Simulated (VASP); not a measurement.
Wanted: the native input for a VASP 6.6.1 run.

* Task: single point
* Functional: PBE
* Potentials or basis: VASP PAW PBE potentials, release 64 (Sn_d, Br, Cl)
* Cutoff: 500 eV
* k mesh: 2 × 2 × 2
* Occupations: gaussian, width 0.15 eV
* Spin: no spin polarisation
* Dipole correction: no
* Further INCAR settings: ALGO = Normal; EDIFF = 1e-06; NBANDS = 53

The structure of SnBrCl3 lies in POSCAR:

```
SnBrCl3
1.0
    3.6284621641      2.0948936086      6.4503641450
   -3.6284621641      2.0948936086      6.4503641450
    0.0000000000     -4.1897872129      6.4503641464
Sn Br Cl
2 2 6
Direct
    0.5000000000      0.5000000000      0.5000000000
    0.0000000000      0.0000000000      0.0000000000
    0.7500000000      0.7500000000      0.7500000000
    0.2500000000      0.2500000000      0.2500000000
    0.7500000000      0.2696059851      0.2303940149
    0.2303940149      0.7500000000      0.2696059851
    0.7303940149      0.7696059851      0.2500000000
    0.2500000000      0.7303940149      0.7696059851
    0.7696059851      0.2500000000      0.7303940149
    0.2696059851      0.2303940149      0.7500000000
```

The cell was generated, and may not be a known phase.

The input as run:

INCAR

```
SYSTEM = SnBrCl3
  ALGO = Normal
  EDIFF = 1E-6
  ENCUT = 500
  GGA = PE
  GGA_COMPAT = .False.
  ISIF = 2
  ISMEAR = 0
  LASPH = .True.
  LCHARG = .False.
  LREAL = .False.
  LWAVE = .False.
  NBANDS = 53
  NELM = 120
  PREC = Accurate
  SIGMA = 0.15
```

KPOINTS

```
k-points
0
Gamma
  2 2 2
  0 0 0
```

Potentials or basis: VASP PAW PBE potentials, release 64 (Sn_d, Br, Cl).

Run with:

```console
$ cat potpaw_PBE.64/Sn_d/POTCAR potpaw_PBE.64/Br/POTCAR potpaw_PBE.64/Cl/POTCAR > POTCAR
$ mpirun -np 1 vasp_std > vasp.out
```

It gave:

```
Pressure               : -0.1 GPa
Largest force          : 0.019 eV/Å
Band gap on the k mesh : zero (bands 42 and 43 overlap by 0.10 eV)
```

Caveat: the k points lie up to 0.53 Å⁻¹ apart; semilocal functionals underestimate gaps, and a narrow one can read as zero; spin-orbit coupling is left out, which moves the levels of the heavy elements.

It took 2.6 min on 1 thread of Intel(R) Xeon(R) Processor (Emerald Rapids), on a shared host, peak memory 0.44 GiB.
